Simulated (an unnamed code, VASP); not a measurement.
MnVC4N4 in VASP and in the unnamed code

File INCAR:

```
SYSTEM = MnVC4N4
PREC     = Accurate       ! precision mode
ENCUT    = 520            ! plane-wave cutoff, eV
EDIFF    = 1E-7           ! SCF threshold, eV
ISMEAR   = 0              ! smearing method
SIGMA    = 0.1            ! smearing width, eV
LREAL    = .FALSE.        ! projectors in reciprocal space
LASPH    = .TRUE.         ! aspherical terms in the spheres
NELM     = 150            ! most SCF steps
ALGO     = Normal         ! electronic algorithm
ISIF     = 2              ! what is computed and relaxed
LWAVE    = .FALSE.        ! write WAVECAR
LCHARG   = .FALSE.        ! write CHGCAR
ISPIN    = 2              ! spin polarisation
MAGMOM   = 4 2 0 0 0 0 0 0 0 0 ! initial moments
LORBIT   = 11             ! projections on sites
LMAXMIX  = 4              ! l up to which the mixer works
GGA      = PE             ! functional
NBANDS   = 46             ! bands
```

KPOINTS

```
Automatic mesh
0
G
  4 4 4
  0 0 0
```

POSCAR

```
MnVC4N4
1.0
    5.9068706000      0.0000000000      0.0000000000
    0.0000000000      5.9068706000      0.0000000000
    0.0000000000      0.0000000000      5.9068706000
Mn V C N
1 1 4 4
Direct
    0.0000000000      0.0000000000      0.0000000000
    0.5000000000      0.5000000000      0.5000000000
    0.1894243000      0.1894243000      0.1894243000
    0.1894243000      0.8105757000      0.8105757000
    0.8105757000      0.1894243000      0.8105757000
    0.8105757000      0.8105757000      0.1894243000
    0.3037826200      0.3037826200      0.3037826200
    0.3037826200      0.6962173800      0.6962173800
    0.6962173800      0.3037826200      0.6962173800
    0.6962173800      0.6962173800      0.3037826200
```

Input for the unnamed code:

```yaml
crystal:
  lattice:
    - [5.9068706, 0.0, 0.0]
    - [0.0, 5.9068706, 0.0]
    - [0.0, 0.0, 5.9068706]
  atoms:
    - { symbol: Mn, position: [0.0, 0.0, 0.0], spin: 4.0 }
    - { symbol: V, position: [0.5, 0.5, 0.5], spin: 2.0 }
    - { symbol: C, position: [0.1894243, 0.1894243, 0.1894243] }
    - { symbol: C, position: [0.1894243, 0.8105757, 0.8105757] }
    - { symbol: C, position: [0.8105757, 0.1894243, 0.8105757] }
    - { symbol: C, position: [0.8105757, 0.8105757, 0.1894243] }
    - { symbol: "N", position: [0.30378262, 0.30378262, 0.30378262] }
    - { symbol: "N", position: [0.30378262, 0.69621738, 0.69621738] }
    - { symbol: "N", position: [0.69621738, 0.30378262, 0.69621738] }
    - { symbol: "N", position: [0.69621738, 0.69621738, 0.30378262] }
basis:
  ecutwfc: 420
kpoints:
  mp_grid: { grid: [4, 4, 4] }
hamiltonian:
  xc: pbe
scf:
  occupations: { method: gaussian, width: 0.1 }
  lower_state_search: "off"
output:
  forces: true
  stress: true
  eigenvalues: true
  populations: true
magnetization:
  spin_polarized: true
```

Alike in both runs: task single point; functional PBE; k mesh 4 × 4 × 4; occupations gaussian, width 0.1 eV; collinear spin.

|  | VASP | unnamed code |
| --- | --- | --- |
| version | VASP 6.6.1 | unnamed code |
| potentials or method | VASP PAW PBE potentials, release 64 (Mn_pv, V_sv, C, N) | scalar-relativistic, plane waves, PAW |
| plane-wave cutoff (eV) | 520 | 420 |
| valence electrons in the cell | 62 | 64 |

VASP gave:

* gap on the k mesh at the Fermi level (eV): none
* pressure (GPa): 0.9
* rms of the force components (eV/Å): 1.143
* net moment per atom (μB): 0.20
* size of the moment on the site where the two differ most (μB): 3.32

**Question.** What did the unnamed code give for the same quantities?

**Answer.** gap on the k mesh at the Fermi level (eV): none; pressure (GPa): 0.8; rms of the force components (eV/Å): 0.858; net moment per atom (μB): 0.60; size of the moment on the site where the two differ most (μB): 2.67.

The net moments are unlike, so the other rows may belong to different states. Site moments also hang on the region over which each program counts them. Atom by atom the forces differ by 0.311 eV/Å (rms over components). A gap of «none» marks a metal or a gap that the smearing closes. VASP's potentials hold 62 valence electrons a cell and the unnamed code's 64, so a difference there can come from the potentials and not from the codes.

Noted on VASP's run: the standard files for N, O and F lose accuracy on very short bonds.

Run times:

- unnamed code: 21 s of wall time on 1 thread of an AMD EPYC 9R14 (Zen 4), started by `dft run input.yaml --threads 1 --pin off --max-ram 2560MiB --backend cpu --events-out ev --progress --plain --runs-dir out`.

Each run was timed once on a host shared with other jobs, which can slow it. A run may also have computed things that aren't shown. The unnamed code was a development build.
